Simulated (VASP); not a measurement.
# HfB (Fm-3m) in VASP: notebook

HfB is run at these levels: r2SCAN; tasks: single point, relaxation of cell and atoms.

Everything below comes from runs of VASP 6.6.1. Logs are shortened: lines on timing, memory, paths and dates and some standing lists are left out, and cuts for length are marked.

## 1. The cell of the first run

Symmetry: Fm-3m, No. 225, cubic system. Conventional cell: a = 4.825 Å, b = 4.825 Å, c = 4.825 Å, α = 90.00°, β = 90.00°, γ = 90.00°. Hf (site symmetry m-3m) has 6 B at 2.41 Å within 3.2 Å. Within 3.2 Å of B (site symmetry m-3m) lie 6 Hf at 2.41 Å.

## 2. Single point, r2SCAN

File POSCAR:

```
HfB
1.0
    0.0000000000     -2.4124510853     -2.4124510853
    2.4124510853      0.0000000000     -2.4124510853
    2.4124510853     -2.4124510853      0.0000000000
Hf B
1 1
Direct
    0.0000000000      0.0000000000      0.0000000000
    0.5000000000      0.5000000000      0.5000000000
```

File INCAR.step1:

```
SYSTEM = HfB
ALGO = Normal
EDIFF = 1E-4
ENCUT = 520
GGA = PE
ISMEAR = 0
LASPH = .TRUE.
LCHARG = .FALSE.
LREAL = .FALSE.
LWAVE = .TRUE.
NBANDS = 14
NELM = 100
PREC = Accurate
SIGMA = 0.1
```

File INCAR.step2:

```
SYSTEM = HfB
ALGO = Normal
EDIFF = 1E-6
ENCUT = 520
ISIF = 2
ISMEAR = 0
ISTART = 1
LASPH = .TRUE.
LCHARG = .FALSE.
LMIXTAU = .TRUE.
LREAL = .FALSE.
LWAVE = .FALSE.
METAGGA = R2SCAN
NBANDS = 14
NELM = 100
PREC = Accurate
SIGMA = 0.1
```

File KPOINTS:

```
k-points
0
G
  16 16 16
  0 0 0
```

Potentials or basis: VASP PAW PBE potentials, release 64 (Hf_pv, B).

Command:

```bash
cat potpaw_PBE.64/Hf_pv/POTCAR potpaw_PBE.64/B/POTCAR > POTCAR
cp INCAR.step1 INCAR
mpirun -np 1 vasp_std > vasp.out
cp INCAR.step2 INCAR
mpirun -np 1 vasp_std > vasp.out
```

OUTCAR:

```text
SYSTEM = HfB
   EDIFF = 1E-6
   ENCUT = 520
   ISIF = 2
   ISMEAR = 0
   ISTART = 1
   LASPH = .TRUE.
   LREAL = .FALSE.
   METAGGA = R2SCAN
   NELM = 100
   PREC = Accurate

 ion  position               nearest neighbor table
   1  0.000  0.000  0.000-   2 2.41   2 2.41   2 2.41   2 2.41   2 2.41   2 2.41
   2  0.500  0.500  0.500-   1 2.41   1 2.41   1 2.41   1 2.41   1 2.41   1 2.41

  LATTYP: Found a face centered cubic cell.
 ALAT       =     4.8249021706

  Lattice vectors:

 A1 = (   0.0000000000,  -2.4124510853,  -2.4124510853)
 A2 = (   2.4124510853,   0.0000000000,  -2.4124510853)
 A3 = (   2.4124510853,  -2.4124510853,   0.0000000000)

Analysis of symmetry for initial positions (statically):
=====================================================================
 Subroutine PRICEL returns:
 Original cell was already a primitive cell.

 Routine SETGRP: Setting up the symmetry group for a
 face centered cubic supercell.

 Subroutine GETGRP returns: Found 48 space group operations
 (whereof 48 operations were pure point group operations)
 out of a pool of 48 trial point group operations.

The static configuration has the point symmetry O_h .

Analysis of symmetry for dynamics (positions and initial velocities):
=====================================================================
 Subroutine PRICEL returns:
 Original cell was already a primitive cell.

 Routine SETGRP: Setting up the symmetry group for a
 face centered cubic supercell.

 Subroutine GETGRP returns: Found 48 space group operations
 (whereof 48 operations were pure point group operations)
 out of a pool of 48 trial point group operations.

The dynamic configuration has the point symmetry O_h .

 Subroutine INISYM returns: Found 48 space group operations
 (whereof 48 operations are pure point group operations),
 and found     1 'primitive' translations

----------------------------------------------------------------------------------------

                                     Primitive cell

  volume of cell :      28.0805

  direct lattice vectors                    reciprocal lattice vectors
     0.000000000 -2.412451085 -2.412451085    -0.207258088 -0.207258088 -0.207258088
     2.412451085  0.000000000 -2.412451085     0.207258088  0.207258088 -0.207258088
     2.412451085 -2.412451085  0.000000000     0.207258088 -0.207258088  0.207258088

  length of vectors
     3.411721043  3.411721043  3.411721043     0.358981539  0.358981539  0.358981539

  position of ions in fractional coordinates (direct lattice)
     0.000000000  0.000000000  0.000000000
     0.500000000  0.500000000  0.500000000

  ion indices of the primitive-cell ions
   primitive index   ion index
                 1           1
                 2           2

----------------------------------------------------------------------------------------

 KPOINTS: k-points

Automatic generation of k-mesh.
 Grid dimensions read from file:
 generate k-points for:   16   16   16

 Generating k-lattice:

  Cartesian coordinates                     Fractional coordinates (reciprocal lattice)
    -0.012953631 -0.012953631 -0.012953631     0.062500000  0.000000000  0.000000000
     0.012953631  0.012953631 -0.012953631     0.000000000  0.062500000  0.000000000
     0.012953631 -0.012953631  0.012953631     0.000000000  0.000000000  0.062500000

  Length of vectors
     0.022436346  0.022436346  0.022436346

  Shift w.r.t. Gamma in fractional coordinates (k-lattice)
     0.000000000  0.000000000  0.000000000

 Subroutine IBZKPT returns following result:
 ===========================================

 Found    145 irreducible k-points:

 Following reciprocal coordinates:
            Coordinates               Weight
  0.000000  0.000000  0.000000      1.000000
  0.062500  0.000000  0.000000      8.000000
  0.125000  0.000000  0.000000      8.000000
  0.187500  0.000000  0.000000      8.000000
  0.250000  0.000000  0.000000      8.000000
  0.312500  0.000000  0.000000      8.000000
[... 16 lines left out ...]
 -0.125000  0.062500  0.000000     24.000000
 -0.062500  0.062500  0.000000     12.000000
 [... further k-points ...]
   k-points           NKPTS =    145   k-points in BZ     NKDIM =    145   number of bands    NBANDS=     14
   number of dos      NEDOS =    301   number of ions     NIONS =      2
   total plane-waves  NPLWV =  21952
   dimension x,y,z NGX =    28 NGY =   28 NGZ =   28
   dimension x,y,z NGXF=    56 NGYF=   56 NGZF=   56
   ions per type =               1   1
   NGX,Y,Z   is equivalent  to a cutoff of  13.64, 13.64, 13.64 a.u.
   NGXF,Y,Z  is equivalent  to a cutoff of  27.29, 27.29, 27.29 a.u.
 SYSTEM =  HfB
   PREC   = accura    normal or accurate (medium, high low for compatibility)
   ISTART =      1    job   : 0-new  1-cont  2-samecut
   ICHARG =      0    charge: 1-file 2-atom 10-const
   ISPIN  =      1    spin polarized calculation?
   LNONCOLLINEAR =      F non collinear calculations
   LSORBIT =      F    spin-orbit coupling
   LASPH  =      T    aspherical Exc in radial PAW
   ENCUT  =  520.0 eV  38.22 Ry    6.18 a.u.   6.34  6.34  6.34*2*pi/ulx,y,z
   NELM   =    100;   NELMIN=  2; NELMDL=  0     # of ELM steps
   EDIFF  = 0.1E-05   stopping-criterion for ELM
   LREAL  =      F    real-space projection
   EDIFFG = 0.1E-04   stopping-criterion for IOM
   NSW    =      0    number of steps for IOM
   IBRION =     -1    ionic relax: 0-MD 1-quasi-New 2-CG
   NFREE  =      0    steps in history (QN), initial steepest desc. (CG)
   ISIF   =      2    stress and relaxation
   ISYM   =      2    0-nonsym 1-usesym 2-fastsym
   POTIM  = 0.5000    time-step for ionic-motion
   TEBEG  =    0.0;   TEEND  =   0.0 temperature during run
   PSTRESS=    0.0 pullay stress
   NELECT =      13.0000    total number of electrons
   NUPDOWN=      -1.0000    fix difference up-down
   EMIN   =  10.00;   EMAX   =-10.00  energy-range for DOS
   EFERMI =   0.00;   METHOD = LEGACY
   ISMEAR =     0;   SIGMA  =   0.10  broadening in eV -4-tet -1-fermi 0-gaus
   EFERMI_NEDOS =   21; number of points for ismear=-14 and -15
   IALGO  =     38    algorithm
   IMIX   =      4    mixing-type and parameters
     AMIX     =   0.40;   BMIX     =  1.00
     AMIX_MAG =   1.60;   BMIX_MAG =  1.00
  volume/ion in A,a.u.               =      14.04        94.75
  Fermi-wavevector in a.u.,A,eV,Ry     =   1.266448  2.393240 21.822263  1.603891
  Thomas-Fermi vector in A             =   2.399648
   LORBIT       =      0    0 simple, 1 ext, 2 COOP (PROOUT), +10 PAW based schemes
   METAGGA = R2SCAN    functional components
   LHFCALC =     F    Hartree Fock is set to
   AEXX    =    0.0000 exact exchange contribution
   IVDW    =     0    specifies the selected vdW correction
   LEPSILON=     F    determine dielectric tensor
   LRPA    =     F    only Hartree local field effects (RPA)
 non-spin polarized calculation
 Gauss-broadening in eV      SIGMA  =   0.10
  energy-cutoff  :      520.00
  volume of cell :       28.08
 maximum number of plane-waves:       775
 NGX is ok and might be reduce to    28

 number of electron      13.0000000 magnetization

 Free energy of the ion-electron system (eV)
  ---------------------------------------------------
  ext. energy  EPLUGINS =         0.00000000
  ---------------------------------------------------
  free energy    TOTEN  =       -53.44673708 eV

  energy without entropy =      -53.44253333  energy(sigma->0) =      -53.44463521

 E-fermi :   4.2500     XC(G=0): -12.5390

 val. band max:        4.2346362642   @ k =   0.3125   0.3125   0.0000
 cond. band min:       4.2720409601   @ k =   0.3125   0.2500   0.0000
 fundamental gap:      0.0374046960
 Fermi energy:         4.2500140739

 k-point     1 :       0.0000    0.0000    0.0000
  band No.  band energies     occupation
      1     -25.8698      2.00000
      2     -25.8698      2.00000
      3     -25.8698      2.00000
      4      -5.4969      2.00000
      5       6.5603      0.00000
      6       6.5603      0.00000
      7       6.5604      0.00000
      8       8.0192      0.00000
      9       8.0192      0.00000
     10       8.0192      0.00000
     11       8.1252      0.00000
     12       8.1252      0.00000
     13      15.9835      0.00000
     14      16.0863      0.00000

 k-point     2 :       0.0625    0.0000    0.0000
  band No.  band energies     occupation
      1     -25.8884      2.00000
      2     -25.8717      2.00000
      3     -25.8717      2.00000
      4      -5.3967      2.00000
      5       6.1198      0.00000
      6       6.4459      0.00000
      7       6.4459      0.00000
      8       7.2106      0.00000
      9       7.2106      0.00000
     10       8.2552      0.00000
     11       9.2526      0.00000
     12       9.2526      0.00000
     13      16.2421      0.00000
     14      16.2434      0.00000

 k-point     3 :       0.1250    0.0000    0.0000
  band No.  band energies     occupation
      1     -25.9409      2.00000
      2     -25.8772      2.00000
      3     -25.8772      2.00000
      4      -5.1023      2.00000
      5       5.2327      0.00000
      6       5.7587      0.00000
      7       5.7587      0.00000
      8       7.1993      0.00000
      9       7.1994      0.00000
     10       8.5931      0.00000
     11      10.5550      0.00000
     12      10.5550      0.00000
     13      16.6412      0.00000
     14      16.9581      0.00000

 k-point     4 :       0.1875    0.0000    0.0000
  band No.  band energies     occupation
      1     -26.0185      2.00000
      2     -25.8854      2.00000
      3     -25.8854      2.00000
      4      -4.6310      2.00000
      5       4.2260      1.26611
      6       4.9625      0.00000
      7       4.9625      0.00000
      8       7.5916      0.00000
      9       7.5916      0.00000
     10       8.8634      0.00000
     11      11.9340      0.00000
     12      11.9340      0.00000
     13      17.0228      0.00000
     14      17.6396      0.00000

 k-point     5 :       0.2500    0.0000    0.0000
  band No.  band energies     occupation
      1     -26.1085      2.00000
      2     -25.8951      2.00000
      3     -25.8951      2.00000
      4      -4.0093      2.00000
      5       3.2016      2.00000
      6       4.2772      0.70051
      7       4.2772      0.70050
      8       8.1574      0.00000
      9       8.1574      0.00000
     10       9.1326      0.00000
     11      13.3444      0.00000
[... 276 lines left out ...]
 k-point    22 :      -0.1875    0.0625    0.0000
  band No.  band energies     occupation
      1     -26.0510      2.00000
      2     -25.9072      2.00000
      3     -25.8824      2.00000
      4      -4.3617      2.00000
      5       3.8139      2.00000
      6       4.5341      0.00006
      7       4.6795      0.00000
      8       7.4542      0.00000
      9       8.2188      0.00000
     10       9.2120      0.00000
     11      11.6689      0.00000
     12      13.1919      0.00000
     13      17.1388      0.00000
     14      17.6397      0.00000

 k-point    23 :      -0.1250    0.0625    0.0000
  band No.  band energies     occupation
      1     -25.9715      2.00000
      2     -25.8950      2.00000
      3     -25.8751      2.00000
      4      -4.8805      2.00000
      5       4.8305      0.00000
      6       5.2705      0.00000
      7       5.2761      0.00000
      8       6.9978      0.00000
      9       7.8417      0.00000
     10       8.9596      0.00000
     11      10.4101      0.00000
     12      11.7852      0.00000
     13      16.9148      0.00000
     14      17.4524      0.00000

 k-point    24 :      -0.0625    0.0625    0.0000
  band No.  band energies     occupation
      1     -25.9140      2.00000
      2     -25.8826      2.00000
      3     -25.8714      2.00000
      4      -5.2324      2.00000
      5       5.7871      0.00000
      6       5.7900      0.00000
      7       6.1206      0.00000
      8       6.7132      0.00000
      9       7.6138      0.00000
     10       8.6390      0.00000
     11       9.4273      0.00000
     12      10.4514      0.00000
     13      16.4892      0.00000
     14      16.6530      0.00000

 [... further k-points ...]

------------------------ aborting loop because EDIFF is reached ----------------------------------------

  FORCE on cell =-STRESS in cart. coord.  units (eV):
  Direction    XX          YY          ZZ          XY          YZ          ZX
  --------------------------------------------------------------------------------------
  -------------------------------------------------------------------------------------
  Total       -0.0261263     -0.0261263     -0.0261263     -0.0000000      0.0000000      0.0000000
  in kB       -1.4906773     -1.4906773     -1.4906773     -0.0000000      0.0000000      0.0000000
  external PRESSURE =      -1.4906773 kB  Pullay stress =       0.0000000 kB

 VOLUME and BASIS-vectors are now :
 -----------------------------------------------------------------------------
  energy-cutoff  :      520.00
  volume of cell :       28.08
      direct lattice vectors                 reciprocal lattice vectors
     0.000000000 -2.412451085 -2.412451085    -0.207258088 -0.207258088 -0.207258088
     2.412451085  0.000000000 -2.412451085     0.207258088  0.207258088 -0.207258088
     2.412451085 -2.412451085  0.000000000     0.207258088 -0.207258088  0.207258088

 POSITION                                       TOTAL-FORCE (eV/Angst)
 -----------------------------------------------------------------------------------
      0.00000      0.00000      0.00000         0.000000      0.000000      0.000000
      2.41245     -2.41245     -2.41245        -0.000000     -0.000000      0.000000
 -----------------------------------------------------------------------------------
    total drift:                               -0.000000     -0.000000     -0.000000

  FREE ENERGIE OF THE ION-ELECTRON SYSTEM (eV)
  ---------------------------------------------------
  free  energy   TOTEN  =       -53.4467370841 eV

  energy  without entropy=      -53.4425333267  energy(sigma->0) =      -53.44463521
```

It took 2.6 min on 1 thread of AMD EPYC 9R45 (Zen 5), shared host; peak memory 0.18 GiB.

Results:

| Quantity | Value |
| --- | --- |
| Free energy | -53.4467 eV |
| Pressure | -0.1 GPa |
| Band gap on the k mesh | zero (an odd number of electrons rules out a gap without spin polarisation) |

Caveat: the PAW data sets were made with another functional, which shifts forces and pressure a little; spin-orbit coupling is left out, which moves the levels of the heavy elements; an odd number of electrons without spin polarisation forces a metal; a magnetic or distorted state may lie lower.

(Continued in part 2 of 2.)

The gap in the log of VASP goes by the Fermi energy; the results here count the filled bands.